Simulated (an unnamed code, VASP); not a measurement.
AlFe: VASP beside the unnamed code

```xyz
2
Lattice="2.9321 0.0000 0.0000 0.0000 2.9321 0.0000 0.0000 0.0000 2.8664" Properties=species:S:1:pos:R:3 pbc="T T T"
Al    0.0000    0.0000    0.0000
Fe    1.4660    1.4660    1.4332
```

Change from the starting cell: z stretched by -1.5 % at fixed volume, crystal datasets.

Alike in both runs: task electric field gradients; functional PBE; k mesh 12 × 12 × 12; occupations fermi-dirac, width 0.05 eV; collinear spin.

|  | VASP | unnamed code |
| --- | --- | --- |
| version | VASP 6.6.1 | unnamed code |
| potentials or method | VASP PAW PBE potentials, release 64 (Al, Fe), cutoff 520 eV | all-electron PAW with datasets made for the crystal, scalar-relativistic |

The unnamed code gave:

```
pressure (GPa)                                                : -5.9
traceless stress, the component that is largest in VASP (GPa) : 1.36
net moment per atom (μB)                                      : 0.37
size of the moment on the site where the two differ most (μB) : 0.03
size of Vzz on the site where it differs most (V/Å²)          : 4.2
```

**Question.** Which values does VASP return?

**Answer.** Pressure (GPa): -5.8; traceless stress, the component that is largest in VASP (GPa): 1.41; net moment per atom (μB): 0.37; size of the moment on the site where the two differ most (μB): 0.03; size of Vzz on the site where it differs most (V/Å²): 3.3.

Site moments also hang on the region over which each program counts them. The unnamed code ran all-electron here, and VASP with PAW potentials.
